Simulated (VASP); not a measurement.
# PtS2 in VASP: notebook

Runs on PtS2. Level: PBE. Tasks: single point.

All numbers are computed with VASP 6.6.1; they aren't measurements. Logs are shortened: lines on timing, memory, paths and dates and some standing lists are left out, and cuts for length are marked.

## 1. The cell of the first run

The cell holds a slab with vacuum, 3 atoms: a = 3.396 Å, b = 3.396 Å, c = 29.685 Å, α = 90.00°, β = 90.00°, γ = 120.00°.

## 2. Single point, PBE (strain -4.0%)

File INCAR:

```
ALGO = Normal
DIPOL = 0.5 0.5 0.303
EDIFF = 1E-6
ENCUT = 520
GGA = PE
IDIPOL = 3
ISIF = 2
ISMEAR = -1
LASPH = T
LCHARG = F
LDIPOL = T
LREAL = F
LWAVE = F
NBANDS = 18
NELM = 100
PREC = Accurate
SIGMA = 0.02
```

File KPOINTS:

```
k-points
0
Gamma
  12 12 1
```

File POSCAR:

```
PtS2
1.0
    3.3964830976      0.0000000000      0.0000000000
   -1.6982415488      2.9414406460      0.0000000000
    0.0000000000      0.0000000000     29.6849614792
Pt S
1 2
Direct
    0.0000000000      0.0000000000      0.3031838194
    0.3333333333      0.6666666667      0.3476437472
    0.6666666667      0.3333333333      0.2587238916
```

Potentials or basis: VASP PAW PBE potentials, release 64 (Pt, S).

On the command line:

```
$ cat potpaw_PBE.64/Pt/POTCAR potpaw_PBE.64/S/POTCAR > POTCAR
$ mpirun -np 1 vasp_std > vasp.out
```

OUTCAR:

```text
EDIFF = 1E-6
   ENCUT = 520
   GGA = PE
   ISIF = 2
   ISMEAR = -1
   LASPH = T
   LREAL = F
   NELM = 100
   PREC = Accurate

 ion  position               nearest neighbor table
   1  0.000  0.000  0.303-   3 2.36   2 2.36   3 2.36   2 2.36   3 2.36   2 2.36
   2  0.333  0.667  0.348-   1 2.36   1 2.36   1 2.36
   3  0.667  0.333  0.259-   1 2.36   1 2.36   1 2.36

  LATTYP: Found a hexagonal cell.
 ALAT       =     3.3964830976
 C/A-ratio  =     8.7399114396

  Lattice vectors:

 A1 = (   3.3964830976,   0.0000000000,   0.0000000000)
 A2 = (  -1.6982415488,   2.9414406460,   0.0000000000)
 A3 = (   0.0000000000,   0.0000000000,  29.6849614792)

Analysis of symmetry for initial positions (statically):
=====================================================================
 Subroutine PRICEL returns:
 Original cell was already a primitive cell.

 Routine SETGRP: Setting up the symmetry group for a
 hexagonal supercell.

 Subroutine GETGRP returns: Found 12 space group operations
 (whereof  6 operations were pure point group operations)
 out of a pool of 24 trial point group operations.

The static configuration has the point symmetry C_3v.
 The point group associated with its full space group is D_3d.

Analysis of symmetry for dynamics (positions and initial velocities):
=====================================================================
 Subroutine PRICEL returns:
 Original cell was already a primitive cell.

 Routine SETGRP: Setting up the symmetry group for a
 hexagonal supercell.

 Subroutine GETGRP returns: Found 12 space group operations
 (whereof  6 operations were pure point group operations)
 out of a pool of 24 trial point group operations.

The dynamic configuration has the point symmetry C_3v.
 The point group associated with its full space group is D_3d.

 Subroutine INISYM returns: Found 12 space group operations
 (whereof  6 operations are pure point group operations),
 and found     1 'primitive' translations

----------------------------------------------------------------------------------------

                                     Primitive cell

  volume of cell :     296.5692

  direct lattice vectors                    reciprocal lattice vectors
     3.396483098  0.000000000  0.000000000     0.294422192  0.169984732  0.000000000
    -1.698241549  2.941440646  0.000000000     0.000000000  0.339969464  0.000000000
     0.000000000  0.000000000 29.684961479     0.000000000  0.000000000  0.033687091

  length of vectors
     3.396483098  3.396483098 29.684961479     0.339969464  0.339969464  0.033687091

  position of ions in fractional coordinates (direct lattice)
     0.000000000  0.000000000  0.303183819
     0.333333333  0.666666667  0.347643747
     0.666666667  0.333333333  0.258723892

  ion indices of the primitive-cell ions
   primitive index   ion index
                 1           1
                 2           2
                 3           3

----------------------------------------------------------------------------------------

 KPOINTS: k-points

Automatic generation of k-mesh.
 Grid dimensions read from file:
 generate k-points for:   12   12    1

 Generating k-lattice:

  Cartesian coordinates                     Fractional coordinates (reciprocal lattice)
     0.024535183  0.014165394  0.000000000     0.083333333  0.000000000  0.000000000
     0.000000000  0.028330789  0.000000000     0.000000000  0.083333333  0.000000000
     0.000000000  0.000000000  0.033687091     0.000000000  0.000000000  1.000000000

  Length of vectors
     0.028330789  0.028330789  0.033687091

  Shift w.r.t. Gamma in fractional coordinates (k-lattice)
     0.000000000  0.000000000  0.000000000

 Subroutine IBZKPT returns following result:
 ===========================================

 Found     19 irreducible k-points:

 Following reciprocal coordinates:
            Coordinates               Weight
  0.000000  0.000000  0.000000      1.000000
  0.083333 -0.000000  0.000000      6.000000
  0.166667  0.000000  0.000000      6.000000
  0.250000  0.000000  0.000000      6.000000
  0.333333  0.000000  0.000000      6.000000
  0.416667  0.000000  0.000000      6.000000
[... 11 lines left out ...]
  0.333333  0.250000  0.000000     12.000000
  0.333333  0.333333  0.000000      2.000000
   k-points           NKPTS =     19   k-points in BZ     NKDIM =     19   number of bands    NBANDS=     18
   number of dos      NEDOS =    301   number of ions     NIONS =      3
   total plane-waves  NPLWV = 175616
   dimension x,y,z NGX =    28 NGY =   28 NGZ =  224
   dimension x,y,z NGXF=    56 NGYF=   56 NGZF=  448
   ions per type =               1   2
   NGX,Y,Z   is equivalent  to a cutoff of  13.71, 13.71, 12.54 a.u.
   NGXF,Y,Z  is equivalent  to a cutoff of  27.41, 27.41, 25.09 a.u.
 SYSTEM =  unknown system
   PREC   = accura    normal or accurate (medium, high low for compatibility)
   ISTART =      0    job   : 0-new  1-cont  2-samecut
   ICHARG =      2    charge: 1-file 2-atom 10-const
   ISPIN  =      1    spin polarized calculation?
   LNONCOLLINEAR =      F non collinear calculations
   LSORBIT =      F    spin-orbit coupling
   LASPH  =      T    aspherical Exc in radial PAW
   ENCUT  =  520.0 eV  38.22 Ry    6.18 a.u.   6.32  6.32 55.19*2*pi/ulx,y,z
   NELM   =    100;   NELMIN=  2; NELMDL= -5     # of ELM steps
   EDIFF  = 0.1E-05   stopping-criterion for ELM
   LREAL  =      F    real-space projection
   EDIFFG = 0.1E-04   stopping-criterion for IOM
   NSW    =      0    number of steps for IOM
   IBRION =     -1    ionic relax: 0-MD 1-quasi-New 2-CG
   NFREE  =      0    steps in history (QN), initial steepest desc. (CG)
   ISIF   =      2    stress and relaxation
   ISYM   =      2    0-nonsym 1-usesym 2-fastsym
   POTIM  = 0.5000    time-step for ionic-motion
   TEBEG  =    0.0;   TEEND  =   0.0 temperature during run
   PSTRESS=    0.0 pullay stress
   NELECT =      22.0000    total number of electrons
   NUPDOWN=      -1.0000    fix difference up-down
   EMIN   =  10.00;   EMAX   =-10.00  energy-range for DOS
   EFERMI =   0.00;   METHOD = LEGACY
   ISMEAR =    -1;   SIGMA  =   0.02  broadening in eV -4-tet -1-fermi 0-gaus
   EFERMI_NEDOS =   21; number of points for ismear=-14 and -15
   IALGO  =     38    algorithm
   IMIX   =      4    mixing-type and parameters
     AMIX     =   0.40;   BMIX     =  1.00
     AMIX_MAG =   1.60;   BMIX_MAG =  1.00
  volume/ion in A,a.u.               =      98.86       667.12
  Fermi-wavevector in a.u.,A,eV,Ry     =   0.687871  1.299888  6.437823  0.473167
  Thomas-Fermi vector in A             =   1.768510
   LORBIT       =      0    0 simple, 1 ext, 2 COOP (PROOUT), +10 PAW based schemes
   GGA     = PE    functional components
   LHFCALC =     F    Hartree Fock is set to
   AEXX    =    0.0000 exact exchange contribution
   IVDW    =     0    specifies the selected vdW correction
   LEPSILON=     F    determine dielectric tensor
   LRPA    =     F    only Hartree local field effects (RPA)
 non-spin polarized calculation
  energy-cutoff  :      520.00
  volume of cell :      296.57
 maximum number of plane-waves:      8033
 NGX is ok and might be reduce to    28
   NGX = 13   NGY = 13   NGZ =111

 dipolmoment           0.000000      0.000000     -0.000000 electrons x Angstroem

 number of electron      22.0000001 magnetization

 dipolmoment           0.000000      0.000000      0.000003 electrons x Angstroem

 Free energy of the ion-electron system (eV)
  ---------------------------------------------------
  ext. energy  EPLUGINS =         0.00000000
  ---------------------------------------------------
  free energy    TOTEN  =       -15.26448831 eV

  energy without entropy =      -15.26448831  energy(sigma->0) =      -15.26448831

 E-fermi :  -3.4418     XC(G=0):  -2.3553

 val. band max:       -3.9114951036   @ k =   0.1667   0.0000   0.0000
 cond. band min:      -2.2228862174   @ k =   0.2500   0.2500   0.0000
 fundamental gap:      1.6886088862
 Fermi energy:        -3.4418483619

 k-point     1 :       0.0000    0.0000    0.0000
  band No.  band energies     occupation
      1     -18.3375      2.00000
      2     -16.2517      2.00000
      3      -9.8103      2.00000
      4      -9.5384      2.00000
      5      -9.5384      2.00000
      6      -7.0179      2.00000
[... 10 lines left out ...]
     17       2.3763      0.00000
     18       2.6771      0.00000

 k-point     2 :       0.0833   -0.0000    0.0000
  band No.  band energies     occupation
      1     -18.2385      2.00000
      2     -16.2554      2.00000
      3      -9.7145      2.00000
      4      -9.5716      2.00000
      5      -9.4840      2.00000
      6      -7.1613      2.00000
[... 10 lines left out ...]
     17       2.6447      0.00000
     18       2.9688      0.00000

 k-point     3 :       0.1667    0.0000    0.0000
  band No.  band energies     occupation
      1     -17.9537      2.00000
      2     -16.2662      2.00000
      3      -9.6525      2.00000
      4      -9.4060      2.00000
      5      -9.3474      2.00000
      6      -7.6486      2.00000
[... 10 lines left out ...]
     17       3.0511      0.00000
     18       3.4309      0.00000

 k-point     4 :       0.2500    0.0000    0.0000
  band No.  band energies     occupation
      1     -17.5243      2.00000
      2     -16.2784      2.00000
      3      -9.6743      2.00000
      4      -9.2083      2.00000
      5      -8.9836      2.00000
      6      -8.4109      2.00000
[... 10 lines left out ...]
     17       3.3824      0.00000
     18       3.6584      0.00000

 k-point     5 :       0.3333    0.0000    0.0000
  band No.  band energies     occupation
      1     -17.0456      2.00000
      2     -16.2658      2.00000
      3      -9.8883      2.00000
      4      -9.1499      2.00000
      5      -9.0324      2.00000
      6      -8.3777      2.00000
[... 10 lines left out ...]
     17       3.8217      0.00000
     18       4.2307      0.00000

 k-point     6 :       0.4167    0.0000    0.0000
  band No.  band energies     occupation
      1     -16.7124      2.00000
      2     -16.1615      2.00000
      3     -10.4808      2.00000
      4      -9.1601      2.00000
      5      -8.8199      2.00000
      6      -8.0780      2.00000
[... 10 lines left out ...]
     17       4.5225      0.00000
     18       5.3114      0.00000

 k-point     7 :       0.5000    0.0000    0.0000
  band No.  band energies     occupation
      1     -16.6286      2.00000
      2     -16.0592      2.00000
      3     -10.7578      2.00000
      4      -9.1729      2.00000
      5      -8.5176      2.00000
      6      -8.1697      2.00000
[... 10 lines left out ...]
     17       5.2643      0.00000
     18       5.7683      0.00000

 k-point     8 :       0.0833    0.0833    0.0000
  band No.  band energies     occupation
      1     -18.0464      2.00000
      2     -16.2628      2.00000
      3      -9.6146      2.00000
      4      -9.5346      2.00000
      5      -9.3817      2.00000
      6      -7.3673      2.00000
[... 10 lines left out ...]
     17       2.9274      0.00000
     18       3.3090      0.00000
[... 124 lines left out ...]
     17       4.5788      0.00000
     18       4.6842      0.00000

 k-point    15 :       0.3333    0.1667    0.0000
  band No.  band energies     occupation
      1     -16.5265      2.00000
      2     -16.2058      2.00000
      3     -10.2024      2.00000
      4      -9.3870      2.00000
      5      -8.5751      2.00000
      6      -7.9564      2.00000
[... 10 lines left out ...]
     17       5.0295      0.00000
     18       5.6232      0.00000

 k-point    16 :       0.4167    0.1667    0.0000
  band No.  band energies     occupation
      1     -16.4647      2.00000
      2     -16.1059      2.00000
      3     -10.4130      2.00000
      4      -9.3863      2.00000
      5      -8.5002      2.00000
      6      -7.8631      2.00000
[... 10 lines left out ...]
     17       5.2254      0.00000
     18       5.6445      0.00000

 k-point    17 :       0.2500    0.2500    0.0000
  band No.  band energies     occupation
      1     -16.4629      2.00000
      2     -16.2836      2.00000
      3      -9.9234      2.00000
      4      -9.4155      2.00000
      5      -8.6339      2.00000
      6      -8.0660      2.00000
[... 10 lines left out ...]
     17       5.3361      0.00000
     18       5.5542      0.00000

 k-point    18 :       0.3333    0.2500    0.0000
  band No.  band energies     occupation
      1     -16.3177      2.00000
      2     -16.1856      2.00000
      3     -10.0071      2.00000
      4      -9.4580      2.00000
      5      -8.8790      2.00000
      6      -7.8321      2.00000
[... 10 lines left out ...]
     17       5.8031      0.00000
     18       6.1745      0.00000

 k-point    19 :       0.3333    0.3333    0.0000
  band No.  band energies     occupation
      1     -16.2089      2.00000
      2     -16.2089      2.00000
      3      -9.5606      2.00000
      4      -9.4869      2.00000
      5      -9.4869      2.00000
      6      -7.6770      2.00000
[... 10 lines left out ...]
     17       5.6522      0.00000
     18       6.2269      0.00000

------------------------ aborting loop because EDIFF is reached ----------------------------------------

 vacuum level on the upper side and lower side of the slab       (xc-potential included)        -0.007        -0.007

  FORCE on cell =-STRESS in cart. coord.  units (eV):
  Direction    XX          YY          ZZ          XY          YZ          ZX
  --------------------------------------------------------------------------------------
  -------------------------------------------------------------------------------------
  Total        4.0855252      4.0855252      0.3522689      0.0000000      0.0000000     -0.0000000
  in kB       22.0715298     22.0715298      1.9030879      0.0000000      0.0000000     -0.0000000
  external PRESSURE =      15.3487158 kB  Pullay stress =       0.0000000 kB

 VOLUME and BASIS-vectors are now :
 -----------------------------------------------------------------------------
  energy-cutoff  :      520.00
  volume of cell :      296.57
      direct lattice vectors                 reciprocal lattice vectors
     3.396483098  0.000000000  0.000000000     0.294422192  0.169984732  0.000000000
    -1.698241549  2.941440646  0.000000000     0.000000000  0.339969464  0.000000000
     0.000000000  0.000000000 29.684961479     0.000000000  0.000000000  0.033687091

 POSITION                                       TOTAL-FORCE (eV/Angst)
 -----------------------------------------------------------------------------------
      0.00000      0.00000      9.00000        -0.000000      0.000000     -0.000000
     -0.00000      1.96096     10.31979        -0.000000      0.000000      0.144056
      1.69824      0.98048      7.68021         0.000000     -0.000000     -0.144056
 -----------------------------------------------------------------------------------
    total drift:                                0.000000      0.000000      0.000015

  FREE ENERGIE OF THE ION-ELECTRON SYSTEM (eV)
  ---------------------------------------------------
  free  energy   TOTEN  =       -15.2644883125 eV

  energy  without entropy=      -15.2644883125  energy(sigma->0) =      -15.26448831

 vacuum level on the upper side and lower side of the slab         2.241         2.241
```

Wall time 2.3 min (1 thread of AMD EPYC 9R45 (Zen 5), shared host); peak memory 0.45 GiB.

Results:

```yaml
Free_energy: -15.2645 eV
Largest_force: 0.144 eV/Å
Band_gap_on_the_k_mesh: 1.69 eV, indirect (least direct gap 1.99 eV)
```

Forces on the atoms (eV/Å):
```
Pt   0.000  0.000  0.000
S    0.000  0.000  0.144
S    0.000  0.000 -0.144
```

Caveat: the cell differs from its parent crystal (strain -4.0%); spin-orbit coupling is left out, which moves the levels of the heavy elements.

[end of part 1 of 2]
